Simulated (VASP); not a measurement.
Mg7Te: relaxation of cell and atoms with PBE

Crystal: Mg7Te.

```
Mg Te
1.0
     6.57756    0.00000    0.00000
    -3.28878    5.69634    0.00000
     0.00000    0.00000    5.16523
Mg Te
7 1
Direct
  0.99951 0.49976 0.50000
  0.50024 0.49976 0.50000
  0.50024 0.00049 0.50000
  0.16212 0.32425 0.00000
  0.16212 0.83788 0.00000
  0.67575 0.83788 0.00000
  0.66667 0.33333 0.00000
  0.00000 0.00000 0.50000
```

The cell was generated, and may not be a known phase.

- Program: VASP 6.6.1
- Task: relaxation of cell and atoms
- Functional: PBE
- Potentials or basis: VASP PAW PBE potentials, release 64 (Mg, Te)
- Cutoff: 600 eV
- k mesh: 3 × 3 × 3
- Occupations: gaussian, width 0.2 eV
- Spin: no spin polarisation
- Dipole correction: no
- Further INCAR settings: ALGO = Normal; EDIFF = 1e-07; IBRION = 2; EDIFFG = -0.08; NSW = 36; ISIF = 3

```
Relaxed volume                        : 23.40 Å³/atom
Relaxed cell                          : a = 6.355 Å, b = 6.355 Å, c = 5.353 Å, α = 90.00°, β = 90.00°, γ = 120.00°
Space group after relaxing (to 0.1 Å) : P-6m2 (No. 187)
Energy gained by relaxing             : 23.5 meV/atom
Ionic steps                           : 5
Pressure after relaxing               : 0.0 GPa
Largest force after relaxing          : 0.045 eV/Å
Band gap on the k mesh                : zero (bands 10 and 11 overlap by 0.72 eV)
```

Forces in eV/Å, atoms in the order of the input:
```
Mg  -0.011 -0.007  0.000
Mg   0.011 -0.007  0.000
Mg   0.000  0.013  0.000
Mg   0.000  0.045  0.000
Mg   0.039 -0.023  0.000
Mg  -0.039 -0.023  0.000
Mg   0.000  0.000  0.000
Te   0.000  0.000  0.000
```

Stress tensor (GPa, compression positive):
```
 0.15  0.00  0.00
 0.00  0.15  0.00
 0.00  0.00 -0.35
```

The path:
```tsv
step	energy change (eV)	largest force (eV/Å)	pressure (GPa)	volume (Å³)
1	0.0000	0.4394	-1.16	193.53
2	-0.0916	0.4131	-0.37	188.62
3	-0.1417	0.3459	0.89	182.49
4	-0.1781	0.1897	0.38	184.96
5	-0.1879	0.0455	-0.02	187.22
```

Final structure:
```
CELL_PARAMETERS angstrom
6.35490 0.00000 0.00000
-3.17745 5.50350 0.00000
0.00000 0.00000 5.35298
ATOMIC_POSITIONS crystal
Mg 0.99687 0.49844 0.50000
Mg 0.50156 0.49844 0.50000
Mg 0.50156 0.00313 0.50000
Mg 0.17136 0.34273 0.00000
Mg 0.17136 0.82864 0.00000
Mg 0.65727 0.82864 0.00000
Mg 0.66667 0.33333 0.00000
Te 0.00000 0.00000 0.50000
```

Levels at points of the mesh, in eV from the Fermi level:
```
           k point  band 7  band 8  band 9  band 10  band 11  band 12  band 13  band 14
(0.00, 0.00, 0.00)   -2.33   -2.28   -2.09    -0.25     0.85     1.16     1.16     2.10
```

It used 180 s of CPU time on 1 thread of Intel Xeon 8481C, on a shared host.

Caveat: the k points lie up to 0.39 Å⁻¹ apart in the final cell, too coarse for converged energies and pressures of a metal; semilocal functionals underestimate gaps, and a narrow one can read as zero; spin-orbit coupling is left out, which moves the levels of the heavy elements; the relaxation stopped at a loose force limit of 0.08 eV/Å, so its end isn't a converged minimum.
